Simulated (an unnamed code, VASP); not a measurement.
CsSnBr3 in VASP and in the unnamed code

```xyz
5
Lattice="5.7956 0.0000 0.0000 0.0000 5.7956 0.0000 0.0000 0.0000 5.7956" Properties=species:S:1:pos:R:3 pbc="T T T"
Cs    0.0000    0.0000    0.0000
Sn    2.8978    2.8978    2.8978
Br    2.8978    0.0000    2.8978
Br    2.8978    2.8978    0.0000
Br    0.0000    2.8978    2.8978
```

Alike in both runs: task electric field gradients; functional LDA; k mesh 6 × 6 × 6; no spin polarisation.

```csv
,VASP,unnamed code
version,VASP 6.6.1,unnamed code
potentials or method,"VASP PAW LDA potentials, release 64 (Cs_sv, Sn_d, Br)","scalar-relativistic, plane waves, PAW"
plane-wave cutoff (eV),400,420
occupations,"gaussian, width 0.01 eV",fixed
valence electrons in the cell,44,44
```

|  | VASP | unnamed code | unnamed code less VASP |
| --- | --- | --- | --- |
| gap on the k mesh at the Fermi level (eV) | 0.30 | 0.33 | +0.027 |
| least direct gap on the mesh (eV) | 0.30 | 0.33 | +0.027 |
| size of Vzz on the site where it differs most (V/Å²) | 229.3 | 235.9 | +6.56 |

The unnamed code warns that its potentials were made for another functional, while VASP's fit it. LDA's correlation is that of Perdew and Zunger in VASP and of Perdew and Wang (1992) in the unnamed code.

Spin-orbit coupling is off throughout.

Time and hardware:

- unnamed code: 1.2 s of wall time on 8 threads of an AMD EPYC 9R45 (Zen 5), started by `dft run input.yaml --threads 8 --pin off --max-ram 32768MiB --backend cpu --events-out ev --progress --plain --runs-dir out`.

Each run was timed once on a host shared with other jobs, which can slow it. A run may also have computed things that aren't shown. The unnamed code was a development build.
